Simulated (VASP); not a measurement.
Here is a VASP 6.6.1 calculation.

The input INCAR:

```
SYSTEM = Rh
  PREC = Accurate
  ENCUT = 500
  EDIFF = 1E-6
  ISMEAR = -1
  SIGMA = 0.1
  LREAL = .False.
  LASPH = .True.
  NELM = 120
  ALGO = Normal
  ISIF = 2
  LWAVE = .False.
  LCHARG = .True.
  GGA = PS
  LELF = .True.
  LVHAR = .True.
  NBANDS = 22
  GGA_COMPAT = .False.
```

The input KPOINTS:

```
regular mesh
0
Gamma
  12 12 7
  0 0 0
```

The input POSCAR:

```
Rh
1.0
    2.6720231586      0.0000000000      0.0000000000
   -1.3360115793      2.3140399348      0.0000000000
    0.0000000000      0.0000000000      4.3178771493
Rh
2
Direct
    0.6666666667      0.3333333333      0.7500000000
    0.3333333333      0.6666666667      0.2500000000
```

Potentials or basis: VASP PAW PBE potentials, release 64 (Rh_pv).

Command:

```bash
$ cat potpaw_PBE.64/Rh_pv/POTCAR > POTCAR
$ mpirun -np 1 vasp_std > vasp.out
```

Problem. What does it give for the pressure?

Solution. 5.0 GPa.

Problem. What does it give for the band gap on the k mesh?

Solution. Zero (bands 15 and 16 overlap by 2.56 eV).

Caveat: the cell stands under pressure; the PAW data sets were made with another functional, which shifts forces and pressure a little.

The PBEsol single point behind this (2 atoms in its input) needed 25 s of wall time on one MPI rank of Intel Xeon 8481C. The host was shared with other jobs.
